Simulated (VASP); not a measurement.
# CaNiN in VASP: a series of runs

Runs on CaNiN. Level: r2SCAN. Tasks: single point.

Everything below comes from runs of VASP 6.6.1. Logs are shortened: lines on timing, memory, paths and dates and some standing lists are left out, and cuts for length are marked.

## (1) The cell of the first run

The cell holds a slab with vacuum, 6 atoms: a = 7.021 Å, b = 3.569 Å, c = 13.573 Å, α = 90.00°, β = 90.00°, γ = 90.26°.

## (2) Single point, r2SCAN, collinear spin, ferromagnetic start

Input file POSCAR:

```
CaNiN
1.0
   -7.0207730000      0.0000000000      0.0000000000
    0.0159840000      3.5691310000      0.0000000000
    0.0000000000      0.0000000000    -13.5734700000
Ca Ni N
2 2 2
Direct
    0.7600190000      0.9930700000      0.7897690000
    0.2593050000      0.0163850000      0.8045770000
    0.0072260000      0.5039750000      0.9262150000
    0.5067820000      0.4695440000      0.9238140000
    0.0075070000      0.4821920000      0.8009670000
    0.5067600000      0.0139120000      0.9313810000
```

Input file INCAR.step1:

```
PREC = Accurate ; ENCUT = 520
ISMEAR = -1 ; SIGMA = 0.1
LREAL = False ; LASPH = True
NELM = 150 ; ISPIN = 2
MAGMOM = 0 0 2 2 0 0 ; LMAXMIX = 4
NBANDS = 38 ; NELECT = 51.0
GGA = PE ; ALGO = Normal
EDIFF = 1E-4 ; LWAVE = True
LCHARG = False
```

Input file INCAR.step2:

```
PREC = Accurate ; ENCUT = 520
EDIFF = 1E-6 ; ISMEAR = -1
SIGMA = 0.1 ; LREAL = False
LASPH = True ; NELM = 150
ALGO = Normal ; ISIF = 2
LWAVE = False ; LCHARG = False
ISPIN = 2 ; MAGMOM = 0 0 2 2 0 0
LORBIT = 11 ; LMAXMIX = 4
METAGGA = R2SCAN ; LMIXTAU = True
NBANDS = 38 ; NELECT = 51.0
ISTART = 1
```

Input file KPOINTS:

```
Automatic mesh
0
Gamma
  3 5 1
  0.5 0.5 0
```

Potentials or basis: VASP PAW PBE potentials, release 64 (Ca_sv, Ni, N).

Launch:

```
$ cat potpaw_PBE.64/Ca_sv/POTCAR potpaw_PBE.64/Ni/POTCAR potpaw_PBE.64/N/POTCAR > POTCAR
$ cp INCAR.step1 INCAR
$ mpirun -np 1 vasp_std > vasp.out
$ cp INCAR.step2 INCAR
$ mpirun -np 1 vasp_std > vasp.out
```

OUTCAR:

```text
PREC = Accurate
   ENCUT = 520
   EDIFF = 1E-6
   ISMEAR = -1
   LREAL = False
   LASPH = True
   NELM = 150
   ISIF = 2
   ISPIN = 2
   LORBIT = 11
   METAGGA = R2SCAN
   NELECT = 51.0
   ISTART = 1

 ion  position               nearest neighbor table
   1  0.760  0.993  0.790-   5 2.46   4 3.06   3 3.08   3 3.12
   2  0.259  0.016  0.805-   5 2.43   6 2.45   4 2.87   3 2.99   3 3.03   4 3.08
   3  0.007  0.504  0.926-   5 1.70   2 2.99   2 3.03   1 3.08   1 3.12
   4  0.507  0.470  0.924-   6 1.63   6 1.95   2 2.87   1 3.06   2 3.08
   5  0.008  0.482  0.801-   3 1.70   2 2.43   1 2.46
   6  0.507  0.014  0.931-   4 1.63   4 1.95   2 2.45

  Warning from LATTYP: Monoclinic adjustment (A1->A3, A2->A1, A3->A2)!
  LATTYP: Found a simple monoclinic cell.
 ALAT       =     3.5691667912
 B/A-ratio  =     3.8029800214
 C/A-ratio  =     1.9670621775
 COS(beta)  =    -0.0044783561

  Lattice vectors:

 A1 = (   0.0159840000,   3.5691310000,   0.0000000000)
 A2 = (   0.0000000000,   0.0000000000, -13.5734700000)
 A3 = (  -7.0207730000,   0.0000000000,   0.0000000000)

Analysis of symmetry for initial positions (statically):
=====================================================================
 Subroutine PRICEL returns:
 Original cell was already a primitive cell.

 Routine SETGRP: Setting up the symmetry group for a
 simple monoclinic supercell.

 Subroutine GETGRP returns: Found  1 space group operations
 (whereof  1 operations were pure point group operations)
 out of a pool of  4 trial point group operations.

The static configuration has the point symmetry C_1 .

Analysis of symmetry for dynamics (positions and initial velocities):
=====================================================================
 Subroutine PRICEL returns:
 Original cell was already a primitive cell.

 Routine SETGRP: Setting up the symmetry group for a
 simple monoclinic supercell.

 Subroutine GETGRP returns: Found  1 space group operations
 (whereof  1 operations were pure point group operations)
 out of a pool of  4 trial point group operations.

The dynamic configuration has the point symmetry C_1 .

Analysis of structural, dynamic, and magnetic symmetry:
=====================================================================
 Subroutine PRICEL returns:
 Original cell was already a primitive cell.

 Routine SETGRP: Setting up the symmetry group for a
 simple monoclinic supercell.

 Subroutine GETGRP returns: Found  1 space group operations
 (whereof  1 operations were pure point group operations)
 out of a pool of  4 trial point group operations.

The overall configuration has the point symmetry C_1 .

 Subroutine INISYM returns: Found  1 space group operations
 (whereof  1 operations are pure point group operations),
 and found     1 'primitive' translations

----------------------------------------------------------------------------------------

                                     Primitive cell

  volume of cell :     340.1248

  direct lattice vectors                    reciprocal lattice vectors
    -7.020773000  0.000000000  0.000000000    -0.142434458  0.000637879  0.000000000
     0.015984000  3.569131000  0.000000000     0.000000000  0.280180246  0.000000000
     0.000000000  0.000000000-13.573470000     0.000000000  0.000000000 -0.073673129

  length of vectors
     7.020773000  3.569166791 13.573470000     0.142435887  0.280180246  0.073673129

  position of ions in fractional coordinates (direct lattice)
     0.760019000  0.993070000  0.789769000
     0.259305000  0.016385000  0.804577000
     0.007226000  0.503975000  0.926215000
     0.506782000  0.469544000  0.923814000
     0.007507000  0.482192000  0.800967000
     0.506760000  0.013912000  0.931381000

  ion indices of the primitive-cell ions
   primitive index   ion index
                 1           1
                 2           2
                 3           3
                 4           4
                 5           5
                 6           6

----------------------------------------------------------------------------------------

 KPOINTS: Automatic mesh

Automatic generation of k-mesh.
 Grid dimensions read from file:
 generate k-points for:    3    5    1

 Generating k-lattice:

  Cartesian coordinates                     Fractional coordinates (reciprocal lattice)
    -0.047478153  0.000212626  0.000000000     0.333333333  0.000000000  0.000000000
     0.000000000  0.056036049  0.000000000     0.000000000  0.200000000  0.000000000
     0.000000000  0.000000000 -0.073673129     0.000000000  0.000000000  1.000000000

  Length of vectors
     0.047478629  0.056036049  0.073673129

  Shift w.r.t. Gamma in fractional coordinates (k-lattice)
     0.500000000  0.500000000  0.000000000

 Subroutine IBZKPT returns following result:
 ===========================================

 Found      8 irreducible k-points:

 Following reciprocal coordinates:
            Coordinates               Weight
  0.166667  0.100000  0.000000      2.000000
  0.500000  0.100000  0.000000      2.000000
 -0.166667  0.100000  0.000000      2.000000
  0.166667  0.300000  0.000000      2.000000
  0.500000  0.300000  0.000000      2.000000
 -0.166667  0.300000  0.000000      2.000000
  0.166667  0.500000  0.000000      2.000000
  0.500000  0.500000  0.000000      1.000000
   k-points           NKPTS =      8   k-points in BZ     NKDIM =      8   number of bands    NBANDS=     38
   number of dos      NEDOS =    301   number of ions     NIONS =      6
   total plane-waves  NPLWV = 163296
   dimension x,y,z NGX =    54 NGY =   28 NGZ =  108
   dimension x,y,z NGXF=   108 NGYF=   56 NGZF=  216
   ions per type =               2   2   2
   NGX,Y,Z   is equivalent  to a cutoff of  12.79, 13.04, 13.23 a.u.
   NGXF,Y,Z  is equivalent  to a cutoff of  25.57, 26.08, 26.46 a.u.
 SYSTEM =  unknown system
   PREC   = accura    normal or accurate (medium, high low for compatibility)
   ISTART =      1    job   : 0-new  1-cont  2-samecut
   ICHARG =      0    charge: 1-file 2-atom 10-const
   ISPIN  =      2    spin polarized calculation?
   LNONCOLLINEAR =      F non collinear calculations
   LSORBIT =      F    spin-orbit coupling
   LASPH  =      T    aspherical Exc in radial PAW
   ENCUT  =  520.0 eV  38.22 Ry    6.18 a.u.  13.05  6.64 25.24*2*pi/ulx,y,z
   NELM   =    150;   NELMIN=  2; NELMDL=  0     # of ELM steps
   EDIFF  = 0.1E-05   stopping-criterion for ELM
   LREAL  =      F    real-space projection
   EDIFFG = 0.1E-04   stopping-criterion for IOM
   NSW    =      0    number of steps for IOM
   IBRION =     -1    ionic relax: 0-MD 1-quasi-New 2-CG
   NFREE  =      0    steps in history (QN), initial steepest desc. (CG)
   ISIF   =      2    stress and relaxation
   ISYM   =      2    0-nonsym 1-usesym 2-fastsym
   POTIM  = 0.5000    time-step for ionic-motion
   TEBEG  =    0.0;   TEEND  =   0.0 temperature during run
   PSTRESS=    0.0 pullay stress
   NELECT =      51.0000    total number of electrons
   NUPDOWN=      -1.0000    fix difference up-down
   EMIN   =  10.00;   EMAX   =-10.00  energy-range for DOS
   EFERMI =   0.00;   METHOD = LEGACY
   ISMEAR =    -1;   SIGMA  =   0.10  broadening in eV -4-tet -1-fermi 0-gaus
   EFERMI_NEDOS =   21; number of points for ismear=-14 and -15
   IALGO  =     38    algorithm
   IMIX   =      4    mixing-type and parameters
     AMIX     =   0.40;   BMIX     =  1.00
     AMIX_MAG =   1.60;   BMIX_MAG =  1.00
  volume/ion in A,a.u.               =      56.69       382.55
  Fermi-wavevector in a.u.,A,eV,Ry     =   0.869732  1.643555 10.291906  0.756434
  Thomas-Fermi vector in A             =   1.988596
   LORBIT       =     11    0 simple, 1 ext, 2 COOP (PROOUT), +10 PAW based schemes
   METAGGA = R2SCAN    functional components
   LHFCALC =     F    Hartree Fock is set to
   AEXX    =    0.0000 exact exchange contribution
   IVDW    =     0    specifies the selected vdW correction
   LEPSILON=     F    determine dielectric tensor
   LRPA    =     F    only Hartree local field effects (RPA)
 spin polarized calculation
  energy-cutoff  :      520.00
  volume of cell :      340.12
 maximum number of plane-waves:      9180
 NGX is ok and might be reduce to    54
   NGX = 27   NGY = 13   NGZ = 51

 number of electron      51.0000003 magnetization       1.0062396

 Free energy of the ion-electron system (eV)
  ---------------------------------------------------
  ext. energy  EPLUGINS =         0.00000000
  ---------------------------------------------------
  free energy    TOTEN  =       -55.50556401 eV

  energy without entropy =      -55.37692157  energy(sigma->0) =      -55.44124279

 E-fermi :  -0.2816     XC(G=0):  -5.1760

 val. band max:       -0.3054858787   @ k =  -0.1667   0.3000   0.0000
 cond. band min:      -0.0888016712   @ k =   0.5000   0.1000   0.0000
 fundamental gap:      0.2166842074
 Fermi energy:        -0.2815987176

 spin component 1

 k-point     1 :       0.1667    0.1000    0.0000
  band No.  band energies     occupation
      1     -43.1323      1.00000
      2     -42.8062      1.00000
      3     -23.3907      1.00000
      4     -23.3169      1.00000
      5     -23.1727      1.00000
      6     -23.0867      1.00000
[... 29 lines left out ...]
     36       3.4744      0.00000
     37       3.7402      0.00000

 k-point     2 :       0.5000    0.1000    0.0000
  band No.  band energies     occupation
      1     -43.1321      1.00000
      2     -42.8065      1.00000
      3     -23.3844      1.00000
      4     -23.2785      1.00000
      5     -23.1726      1.00000
      6     -23.0926      1.00000
[... 29 lines left out ...]
     36       3.4771      0.00000
     37       3.6149      0.00000
[... 198 lines left out ...]
     36       3.6505      0.00000
     37       3.7955      0.00000

 k-point     8 :       0.5000    0.5000    0.0000
  band No.  band energies     occupation
      1     -43.1177      1.00000
      2     -42.7918      1.00000
      3     -23.3756      1.00000
      4     -23.3590      1.00000
      5     -23.2363      1.00000
      6     -23.0792      1.00000
[... 29 lines left out ...]
     36       3.8666      0.00000
     37       3.9970      0.00000
 Fermi energy:        -0.2815987176

 spin component 2

 k-point     1 :       0.1667    0.1000    0.0000
  band No.  band energies     occupation
      1     -43.1382      1.00000
      2     -42.8036      1.00000
      3     -23.3999      1.00000
      4     -23.3110      1.00000
      5     -23.1795      1.00000
      6     -23.0847      1.00000
[... 29 lines left out ...]
     36       3.4603      0.00000
     37       3.7504      0.00000

 k-point     2 :       0.5000    0.1000    0.0000
  band No.  band energies     occupation
      1     -43.1380      1.00000
      2     -42.8039      1.00000
      3     -23.3944      1.00000
      4     -23.2735      1.00000
      5     -23.1793      1.00000
      6     -23.0916      1.00000
[... 29 lines left out ...]
     36       3.4324      0.00000
     37       3.5577      0.00000
[... 198 lines left out ...]
     36       3.6177      0.00000
     37       3.7681      0.00000

 k-point     8 :       0.5000    0.5000    0.0000
  band No.  band energies     occupation
      1     -43.1235      1.00000
      2     -42.7892      1.00000
      3     -23.3818      1.00000
      4     -23.3682      1.00000
      5     -23.2331      1.00000
      6     -23.0776      1.00000
[... 29 lines left out ...]
     36       3.8351      0.00000
     37       3.9483      0.00000
 [bands above 37 left out]

------------------------ aborting loop because EDIFF is reached ----------------------------------------

  FORCE on cell =-STRESS in cart. coord.  units (eV):
  Direction    XX          YY          ZZ          XY          YZ          ZX
  --------------------------------------------------------------------------------------
  -------------------------------------------------------------------------------------
  Total       -0.4604268     -2.0898120     -0.1676896     -0.0095987      0.1154362      0.3417140
  in kB       -2.1688669     -9.8441790     -0.7899112     -0.0452152      0.5437686      1.6096635
  external PRESSURE =      -4.2676524 kB  Pullay stress =       0.0000000 kB

 VOLUME and BASIS-vectors are now :
 -----------------------------------------------------------------------------
  energy-cutoff  :      520.00
  volume of cell :      340.12
      direct lattice vectors                 reciprocal lattice vectors
    -7.020773000  0.000000000  0.000000000    -0.142434458  0.000637879  0.000000000
     0.015984000  3.569131000  0.000000000     0.000000000  0.280180246  0.000000000
     0.000000000  0.000000000-13.573470000     0.000000000  0.000000000 -0.073673129

 POSITION                                       TOTAL-FORCE (eV/Angst)
 -----------------------------------------------------------------------------------
     -5.32005      3.54440    -10.71991        -0.725660     -0.098550     -1.018776
     -1.82026      0.05848    -10.92090         0.892496     -0.319507     -0.447245
     -0.04268      1.79875    -12.57195         0.093121      0.019210     -0.300305
     -3.55050      1.67586    -12.53936        -0.181377      4.501914      0.118847
     -0.04500      1.72101    -10.87190         0.123556      0.218242      0.952255
     -3.55762      0.04965    -12.64207        -0.202136     -4.321309      0.695224
 -----------------------------------------------------------------------------------
    total drift:                               -0.008150      0.008099      0.002052

  FREE ENERGIE OF THE ION-ELECTRON SYSTEM (eV)
  ---------------------------------------------------
  free  energy   TOTEN  =       -55.5055640073 eV

  energy  without entropy=      -55.3769215693  energy(sigma->0) =      -55.44124279

 total charge

# of ion       s       p       d       tot
------------------------------------------
    1        2.044   5.852   0.248   8.144
    2        2.046   5.858   0.271   8.176
    3        0.547   0.305   8.476   9.328
    4        0.594   0.612   8.383   9.590
    5        1.271   2.383   0.000   3.654
    6        1.282   2.370   0.000   3.653
--------------------------------------------------
tot          7.786  17.380  17.378  42.544

 magnetization (x)

# of ion       s       p       d       tot
------------------------------------------
    1       -0.003  -0.001   0.000  -0.004
    2       -0.002   0.001   0.003   0.002
    3       -0.002  -0.006   0.640   0.631
    4       -0.000   0.002   0.217   0.219
    5        0.004   0.140   0.000   0.144
    6        0.003   0.085   0.000   0.088
--------------------------------------------------
tot         -0.001   0.221   0.860   1.080
```

Wall time 30 min (1 thread of Intel Xeon 6975P-C (Granite Rapids), shared host); peak memory 0.69 GiB.

Results:

| Property | Result |
| --- | --- |
| Free energy | -55.5056 eV |
| Largest force | 4.507 eV/Å |
| Net moment | 1.01 μB per cell |
| Site moments | Ca -0.00, +0.00; Ni +0.63, +0.22; N +0.14, +0.09 μB |
| Valence electrons inside the program's atomic spheres | Ca 8.14, 8.18; Ni 9.33, 9.59; N 3.65 |

Forces on the atoms (eV/Å):
```
Ca  -0.726 -0.099 -1.019
Ca   0.892 -0.320 -0.447
Ni   0.093  0.019 -0.300
Ni  -0.181  4.502  0.119
N    0.124  0.218  0.952
N   -0.202 -4.321  0.695
```

Levels at points of the mesh, in eV from the Fermi level:
Spin up:
```
           k point  band 23  band 24  band 25  band 26  band 27  band 28  band 29  band 30
(0.50, 0.50, 0.00)    -0.95    -0.76     0.41     0.54     1.18     1.70     1.89     2.08
```
Spin down:
| k point | band 21 | band 22 | band 23 | band 24 | band 25 | band 26 | band 27 | band 28 | band 29 | band 30 |
| --- | --- | --- | --- | --- | --- | --- | --- | --- | --- | --- |
| (0.50, 0.50, 0.00) | -0.99 | -0.62 | -0.37 | -0.14 | 0.81 | 1.05 | 1.07 | 1.71 | 1.95 | 2.00 |

Caveat: the cell carries a net charge on a neutralising background, which shifts energy and pressure; the cell is charged against a uniform background, so pressure and absolute levels hang on convention; the PAW data sets were made with another functional, which shifts forces and pressure a little.

## (3) Single point, r2SCAN

POSCAR is that of step 2.

Input file INCAR.step1:

```
SYSTEM = CaNiN
ALGO = Normal
EDIFF = 1E-4
ENCUT = 520
GGA = PE
ISMEAR = 0
LASPH = .True.
LCHARG = .False.
LMAXMIX = 4
LREAL = .False.
LWAVE = .True.
NELECT = 51.0
NELM = 100
PREC = Accurate
SIGMA = 0.1
```

Input file INCAR.step2:

```
SYSTEM = CaNiN
ALGO = Normal
EDIFF = 1E-6
ENCUT = 520
ISIF = 2
ISMEAR = -1
ISTART = 1
LASPH = .True.
LCHARG = .False.
LMAXMIX = 4
LMIXTAU = .True.
LORBIT = 11
LREAL = .False.
LWAVE = .False.
METAGGA = R2SCAN
NELECT = 51.0
NELM = 100
PREC = Accurate
SIGMA = 0.1
```

KPOINTS is that of step 2.

Potentials or basis: VASP PAW PBE potentials, release 64 (Ca_sv, Ni, N).

Launch:

```
$ cat potpaw_PBE.64/Ca_sv/POTCAR potpaw_PBE.64/Ni/POTCAR potpaw_PBE.64/N/POTCAR > POTCAR
$ cp INCAR.step1 INCAR
$ mpirun -np 1 vasp_std > vasp.out
$ cp INCAR.step2 INCAR
$ mpirun -np 1 vasp_std > vasp.out
```

Wall time 8.6 min (1 thread of Intel Xeon 6975P-C (Granite Rapids), shared host); peak memory 0.47 GiB.

Results (log left out):

| Quantity | Value |
| --- | --- |
| Free energy | -55.3959 eV |
| Largest force | 4.484 eV/Å |
| Valence electrons inside the program's atomic spheres | Ca 8.15, 8.18; Ni 9.35, 9.59; N 3.65 |

Forces on the atoms (eV/Å):
```
Ca  -0.855 -0.070 -1.050
Ca   1.031 -0.319 -0.483
Ni   0.084  0.025 -0.243
Ni  -0.195  4.478  0.092
N    0.136  0.180  1.017
N   -0.201 -4.295  0.667
```

Levels at points of the mesh, in eV from the Fermi level:
```csv
k point,band 22,band 23,band 24,band 25,band 26,band 27,band 28,band 29
"(0.50, 0.50, 0.00)",-0.67,-0.30,-0.23,0.70,0.76,1.16,1.89,2.06
```

Caveat: the cell carries a net charge on a neutralising background, which shifts energy and pressure; the cell is charged against a uniform background, so pressure and absolute levels hang on convention; the PAW data sets were made with another functional, which shifts forces and pressure a little; the run has no spin polarisation. Spin polarisation is off, so any magnetic state and its effect on volume and gap are missing.
